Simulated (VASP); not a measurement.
SnSe2, 3 atoms in the cell. The cell holds a slab with vacuum, 3 atoms: a = 3.760 Å, b = 3.760 Å, c = 30.532 Å, α = 90.00°, β = 90.00°, γ = 120.00°. 

```yaml
Program: VASP 6.6.1
Task: single point
Functional: LDA
Potentials_or_basis: VASP PAW LDA potentials, release 64 (Sn_d, Se)
Cutoff: 520 eV
k_mesh: 12 × 12 × 1
Occupations: fermi-dirac, width 0.02 eV
Spin: no spin polarisation
Dipole_correction: yes
Further_INCAR_settings: ALGO = Normal; EDIFF = 1e-06; NBANDS = 20
```

Potentials or basis: VASP PAW LDA potentials, release 64 (Sn_d, Se).

Run with:

```bash
$ cat potpaw_LDA.64/Sn_d/POTCAR potpaw_LDA.64/Se/POTCAR > POTCAR
$ mpirun -np 1 vasp_std > vasp.out
```

Hardware: 1 thread of Intel(R) Xeon(R) Platinum 8559C (Emerald Rapids), on a shared host.

Task: Estimate the wall time of this run.

Result: Run time: 120 s on 1 thread of Intel(R) Xeon(R) Platinum 8559C (Emerald Rapids), on a shared host, peak memory 0.41 GiB. Counts: scf iterations 18, k points 19.
